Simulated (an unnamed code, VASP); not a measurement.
Si8N: VASP beside the unnamed code

File INCAR:

```
PREC = Accurate
ENCUT = 520
EDIFF = 1E-6
ISMEAR = 0
SIGMA = 0.15
LREAL = F
LASPH = T
NELM = 120
ALGO = Normal
ISIF = 2
LWAVE = F
LCHARG = F
GGA = PE
NBANDS = 28
GGA_COMPAT = F
```

File KPOINTS:

```
regular mesh
0
Gamma
  6 6 6
```

File POSCAR:

```
Si8N
1.0
    4.7218258405      2.7261474201      1.8874557466
   -4.7218258405      2.7261474201      1.8874557466
    0.0000000000     -5.4522948402      1.8874557466
Si N
8 1
Direct
    0.0198044603      0.7179030939      0.5216794332
    0.9801955397      0.2820969061      0.4783205668
    0.7140043589      0.7140043589      0.7140043589
    0.2820969061      0.4783205668      0.9801955397
    0.4783205668      0.9801955397      0.2820969061
    0.7179030939      0.5216794332      0.0198044603
    0.2859956411      0.2859956411      0.2859956411
    0.5216794332      0.0198044603      0.7179030939
    0.3845697605      0.4383460998     -0.3968622063
```

Input for the unnamed code:

```yaml
crystal:
  lattice:
    - [4.7218258405, 2.7261474201, 1.8874557466]
    - [-4.7218258405, 2.7261474201, 1.8874557466]
    - [0.0, -5.4522948402, 1.8874557466]
  atoms:
    - { symbol: Si, position: [0.0198044603, 0.7179030939, 0.5216794332] }
    - { symbol: Si, position: [0.9801955397, 0.2820969061, 0.4783205668] }
    - { symbol: Si, position: [0.7140043589, 0.7140043589, 0.7140043589] }
    - { symbol: Si, position: [0.2820969061, 0.4783205668, 0.9801955397] }
    - { symbol: Si, position: [0.4783205668, 0.9801955397, 0.2820969061] }
    - { symbol: Si, position: [0.7179030939, 0.5216794332, 0.0198044603] }
    - { symbol: Si, position: [0.2859956411, 0.2859956411, 0.2859956411] }
    - { symbol: Si, position: [0.5216794332, 0.0198044603, 0.7179030939] }
    - { symbol: "N", position: [0.3845697605, 0.4383460998, -0.3968622063] }
basis:
  ecutwfc: 420
kpoints:
  mp_grid: { grid: [6, 6, 6] }
hamiltonian:
  xc: pbe
  pseudopotentials: { kind: paw, paw: { folder: soft_1 } }
scf:
  occupations: { method: gaussian, width: 0.15 }
output:
  forces: true
  stress: true
  eigenvalues: true
  write_density: true
  write_potential: true
  elf: true
  volumetric_format: npy
```

Alike in both runs: task single point; functional PBE; k mesh 6 × 6 × 6; occupations gaussian, width 0.15 eV; no spin polarisation.

|  | VASP | unnamed code |
| --- | --- | --- |
| version | VASP 6.6.1 | unnamed code |
| potentials or method | VASP PAW PBE potentials, release 64 (Si, N) | scalar-relativistic, plane waves, PAW |
| plane-wave cutoff (eV) | 520 | 420 |
| valence electrons in the cell | 37 | 37 |

|  | VASP | unnamed code | unnamed code less VASP |
| --- | --- | --- | --- |
| gap on the k mesh at the Fermi level (eV) | none | none | - |
| pressure (GPa) | 11.6 | 11.8 | +0.13 |
| traceless stress, the component that is largest in VASP (GPa) | -8.18 | -8.21 | -0.037 |
| rms of the force components (eV/Å) | 2.554 | 2.563 | +0.0083 |

Atom by atom the forces differ by 0.009 eV/Å (rms over components). A gap of «none» marks a metal or a gap that the smearing closes.

Run times:

- unnamed code: 16 s of wall time on 4 threads of an Arm Neoverse V1, started by `dft run input.yaml --threads 4 --pin off --max-ram 8192MiB --backend cpu --events-out ev --progress --plain --runs-dir out`.

Each time is that of a single run on a host shared with other jobs, which can slow it. A run may also have computed things that aren't shown. The unnamed code was a development build. These times show the scale of the cost.
